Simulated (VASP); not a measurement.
# PbS2 (R-3m) in VASP: settings compared, part 2 of 2

VASP 6.6.1. Earlier steps stand in the parts before.

**3. Single point, PBE**

File INCAR:

```
PREC = Accurate ; ENCUT = 500
EDIFF = 1E-6 ; ISMEAR = -1
SIGMA = 0.02 ; LREAL = False
LASPH = True ; NELM = 120
ALGO = Normal ; ISIF = 2
LWAVE = False ; LCHARG = True
GGA = PE ; LELF = True
LVHAR = True ; NBANDS = 20
GGA_COMPAT = False
```

File KPOINTS:

```
regular mesh
0
Gamma
  6 6 6
```

File POSCAR:

```
PbS2
1.0
    1.9098773928      1.1026682268      5.8973836876
   -1.9098773928      1.1026682268      5.8973836876
    0.0000000000     -2.2053364537      5.8973836876
Pb S
1 2
Direct
    0.0000000000      0.0000000000      0.0000000000
    0.2472450489      0.2472450489      0.2472450489
    0.7527549511      0.7527549511      0.7527549511
```

Potentials or basis: VASP PAW PBE potentials, release 64 (Pb_d, S).

Launch:

```sh
cat potpaw_PBE.64/Pb_d/POTCAR potpaw_PBE.64/S/POTCAR > POTCAR
mpirun -np 1 vasp_std > vasp.out
```

OUTCAR:

```text
PREC = Accurate
   ENCUT = 500
   EDIFF = 1E-6
   ISMEAR = -1
   LREAL = False
   LASPH = True
   NELM = 120
   ISIF = 2
   GGA = PE

 ion  position               nearest neighbor table
   1  0.000  0.000  0.000-   3 2.68   2 2.68   3 2.68   3 2.68   2 2.68   2 2.68
   2  0.247  0.247  0.247-   1 2.68   1 2.68   1 2.68
   3  0.753  0.753  0.753-   1 2.68   1 2.68   1 2.68

  LATTYP: Found a trigonal (rhomboedric) cell.
 ALAT       =     6.2962404046
 COS(alpha) =     0.8159743469

  Lattice vectors:

 A1 = (   1.9098773928,   1.1026682268,   5.8973836876)
 A2 = (  -1.9098773928,   1.1026682268,   5.8973836876)
 A3 = (   0.0000000000,  -2.2053364537,   5.8973836876)

Analysis of symmetry for initial positions (statically):
=====================================================================
 Subroutine PRICEL returns:
 Original cell was already a primitive cell.

 Routine SETGRP: Setting up the symmetry group for a
 trigonal (rhombohedral) supercell.

 Subroutine GETGRP returns: Found 12 space group operations
[... 163 lines left out ...]
  free energy    TOTEN  =       -11.60984720 eV

  energy without entropy =      -11.60940860  energy(sigma->0) =      -11.60962790

 E-fermi :   4.1320     XC(G=0):  -9.3758

 val. band max:        4.0746792217   @ k =  -0.1667   0.1667   0.0000
 cond. band min:       4.1737123531   @ k =   0.5000   0.5000   0.0000
 fundamental gap:      0.0990331314
 Fermi energy:         4.1319770328

 k-point     1 :       0.0000    0.0000    0.0000
  band No.  band energies     occupation
      1     -12.3276      2.00000
      2     -12.3276      2.00000
      3     -12.2728      2.00000
      4     -12.2092      2.00000
      5     -12.2092      2.00000
      6      -9.5382      2.00000
[... 541 lines left out ...]
     19      13.1383      0.00000
     20      14.8612      0.00000

 [... further k-points ...]

------------------------ aborting loop because EDIFF is reached ----------------------------------------

  FORCE on cell =-STRESS in cart. coord.  units (eV):
  Direction    XX          YY          ZZ          XY          YZ          ZX
  --------------------------------------------------------------------------------------
  -------------------------------------------------------------------------------------
  Total        1.3235572      1.3235572      1.1860311      0.0000000     -0.0000000     -0.0000000
  in kB       28.4572099     28.4572099     25.5003223      0.0000000     -0.0000000     -0.0000000
  external PRESSURE =      27.4715807 kB  Pullay stress =       0.0000000 kB

 VOLUME and BASIS-vectors are now :
 -----------------------------------------------------------------------------
  energy-cutoff  :      500.00
  volume of cell :       74.52
      direct lattice vectors                 reciprocal lattice vectors
     1.909877393  1.102668227  5.897383688     0.261796910  0.151148516  0.056522240
    -1.909877393  1.102668227  5.897383688    -0.261796910  0.151148516  0.056522240
     0.000000000 -2.205336454  5.897383688     0.000000000 -0.302297033  0.056522240

 POSITION                                       TOTAL-FORCE (eV/Angst)
 -----------------------------------------------------------------------------------
      0.00000      0.00000      0.00000         0.000000     -0.000000      0.000000
      0.00000     -0.00000      4.37430         0.000000      0.000000     -0.182401
      0.00000     -0.00000     13.31785         0.000000     -0.000000      0.182401
 -----------------------------------------------------------------------------------
    total drift:                               -0.000000     -0.000000     -0.000000

  FREE ENERGIE OF THE ION-ELECTRON SYSTEM (eV)
  ---------------------------------------------------
  free  energy   TOTEN  =       -11.6098472024 eV

  energy  without entropy=      -11.6094086019  energy(sigma->0) =      -11.60962790
```

OSZICAR:

```text
N       E                     dE             d eps       ncg     rms          rms(c)
DAV:   1     0.225040900395E+03    0.22504E+03   -0.11786E+04  1280   0.126E+03
DAV:   2     0.983331687121E+01   -0.21521E+03   -0.20737E+03  1356   0.333E+02
DAV:   3    -0.113437944075E+02   -0.21177E+02   -0.20695E+02  1664   0.111E+02
DAV:   4    -0.120675984377E+02   -0.72380E+00   -0.72219E+00  1520   0.214E+01
DAV:   5    -0.120958267511E+02   -0.28228E-01   -0.28225E-01  1960   0.449E+00    0.709E+00
DAV:   6    -0.116243653623E+02    0.47146E+00   -0.10476E+00  2040   0.130E+01    0.502E+00
DAV:   7    -0.116082688770E+02    0.16096E-01   -0.24547E-01  1684   0.332E+00    0.195E+00
DAV:   8    -0.116093085303E+02   -0.10397E-02   -0.23993E-02  1760   0.169E+00    0.524E-01
DAV:   9    -0.116098222303E+02   -0.51370E-03   -0.25616E-03  1576   0.404E-01    0.147E-01
DAV:  10    -0.116097854809E+02    0.36749E-04   -0.32979E-04  1752   0.138E-01    0.681E-02
DAV:  11    -0.116098486429E+02   -0.63162E-04   -0.10812E-04  1528   0.721E-02    0.495E-02
DAV:  12    -0.116098447809E+02    0.38620E-05   -0.84031E-06  1580   0.356E-02    0.159E-02
DAV:  13    -0.116098472020E+02   -0.24211E-05   -0.55727E-06  1456   0.129E-02    0.304E-03
DAV:  14    -0.116098472024E+02   -0.37835E-09   -0.15437E-07  1004   0.387E-03
   1 F= -.11609847E+02 E0= -.11609628E+02  d E =-.438600E-03
```

stdout:

```text
POSCAR found type information on POSCAR PbS
 POSCAR found :  2 types and       3 ions
 scaLAPACK will be used
 LDA part: xc-table for (Slater+PW92), standard interpolation
 POSCAR, INCAR and KPOINTS ok, starting setup
 FFT: planning ... GRIDC
 FFT: planning ... GRID_SOFT
 FFT: planning ... GRID
 WAVECAR not read
 entering main loop
```

Wall time 1.9 min (1 thread of Intel Xeon 6975P-C, shared host); peak memory 0.33 GiB.

Results:

- Free energy: -11.6098 eV
- Pressure: 2.7 GPa
- Largest force: 0.182 eV/Å
- Band gap on the k mesh: 0.10 eV, indirect (least direct gap 0.28 eV)

Forces on the atoms (eV/Å):
```
Pb   0.000  0.000  0.000
S    0.000  0.000 -0.182
S    0.000  0.000  0.182
```

Caveat: spin-orbit coupling is left out, which moves the levels of the heavy elements. A k mesh can miss the band edges.

**4. Single point, r2SCAN**

POSCAR is that of step 3.

File INCAR.step1:

```
SYSTEM = PbS2
PREC     = Accurate       ! precision mode
ENCUT    = 550            ! plane-wave cutoff, eV
ISMEAR   = -1             ! smearing method
SIGMA    = 0.02           ! smearing width, eV
LREAL    = .False.        ! projectors in reciprocal space
LASPH    = .True.         ! aspherical terms in the spheres
NELM     = 120            ! most SCF steps
NBANDS   = 20             ! bands
GGA      = PE             ! functional
ALGO     = Normal         ! electronic algorithm
EDIFF    = 1E-5           ! SCF threshold, eV
LWAVE    = .True.         ! write WAVECAR
LCHARG   = .False.        ! write CHGCAR
GGA_COMPAT= .False.
```

File INCAR.step2:

```
SYSTEM = PbS2
PREC     = Accurate       ! precision mode
ENCUT    = 550            ! plane-wave cutoff, eV
EDIFF    = 1E-6           ! SCF threshold, eV
ISMEAR   = -1             ! smearing method
SIGMA    = 0.02           ! smearing width, eV
LREAL    = .False.        ! projectors in reciprocal space
LASPH    = .True.         ! aspherical terms in the spheres
NELM     = 120            ! most SCF steps
ALGO     = Normal         ! electronic algorithm
ISIF     = 2              ! what is computed and relaxed
LWAVE    = .False.        ! write WAVECAR
LCHARG   = .False.        ! write CHGCAR
METAGGA  = R2SCAN         ! meta-GGA
LMIXTAU  = .True.       
NBANDS   = 20             ! bands
ISTART   = 1            
GGA_COMPAT= .False.
```

File KPOINTS:

```
Automatic mesh
0
Gamma
  6 6 6
  0 0 0
```

Launch:

```sh
cat potpaw_PBE.64/Pb_d/POTCAR potpaw_PBE.64/S/POTCAR > POTCAR
cp INCAR.step1 INCAR
mpirun -np 1 vasp_std > vasp.out
cp INCAR.step2 INCAR
mpirun -np 1 vasp_std > vasp.out
```

It took 6 min on 1 thread of Intel Xeon 6975P-C, shared host; peak memory 0.38 GiB.

The run converged. Its results:

```
Free energy            : -72.4644 eV
Pressure               : 1.0 GPa
Largest force          : 0.024 eV/Å
Band gap on the k mesh : 0.22 eV, indirect (least direct gap 0.37 eV)
```

Forces on the atoms (eV/Å):
```
Pb   0.000  0.000  0.000
S    0.000  0.000  0.024
S    0.000  0.000 -0.024
```

Stress tensor (GPa, compression positive):
```
1.02 0.00 0.00
0.00 1.02 0.00
0.00 0.00 0.85
```

Levels at points of the mesh, in eV from the valence-band top:
| k point | band 9 | band 10 | band 11 | band 12 | band 13 | band 14 | band 15 | band 16 | band 17 | band 18 |
| --- | --- | --- | --- | --- | --- | --- | --- | --- | --- | --- |
| (0.00, 0.00, 0.00) | -0.86 | -0.86 | -0.48 | -0.48 | -0.16 | 0.59 | 3.70 | 5.40 | 5.40 | 9.66 |
| (0.50, 0.00, 0.00) | -4.12 | -2.52 | -2.34 | -1.37 | -0.75 | 1.10 | 4.82 | 6.94 | 7.01 | 7.87 |
| (0.50, 0.50, 0.00) | -4.53 | -2.58 | -1.94 | -0.30 | -0.15 | 0.22 | 4.41 | 6.18 | 6.46 | 6.86 |
| (0.50, 0.50, 0.50) | -1.99 | -1.06 | -1.06 | -0.28 | -0.28 | 2.07 | 3.93 | 5.60 | 5.60 | 8.79 |

Caveat: the PAW data sets were made with another functional, which shifts forces and pressure a little; spin-orbit coupling is left out, which moves the levels of the heavy elements. A k mesh can miss the band edges.
